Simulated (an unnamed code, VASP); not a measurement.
**One calculation of Cd, two programs**

```
CELL_PARAMETERS angstrom
0.00000 3.07726 3.07726
3.07726 0.00000 3.07726
3.07726 3.07726 0.00000
ATOMIC_POSITIONS crystal
Cd 0.12500 0.12500 0.12500
Cd 0.87500 0.87500 0.87500
```

Alike in both runs: task relaxation of cell and atoms; functional revPBE; k mesh 9 × 9 × 9; occupations fermi-dirac, width 0.1 eV; no spin polarisation.

```csv
,VASP,unnamed code
version,VASP 6.6.1,unnamed code
potentials or method,"VASP PAW PBE potentials, release 64 (Cd), cutoff 600 eV","plane waves (420 eV) with PAW, scalar-relativistic"
valence electrons in the cell,24,40
```

|  | VASP | unnamed code | unnamed code less VASP |
| --- | --- | --- | --- |
| relaxed volume (Å³/atom) | 40.79 | 40.54 | -0.250 |
| relaxed cell length with the largest relative difference (Å) | 4.868 | 4.858 | -0.0100 |

VASP's potentials were made for PBE, not for revPBE. VASP's potentials hold 24 valence electrons a cell and the unnamed code's 40, so a difference there can come from the potentials and not from the codes.

Noted on VASP's run: the volume moved by over 15 %.

Time and hardware:

- unnamed code: 12 s of wall time on 2 threads of an Arm Neoverse V1.

Each run was timed once on a host shared with other jobs, which can slow it. The unnamed code's time covers its whole relaxation, of 9 steps. The unnamed code was a development build.
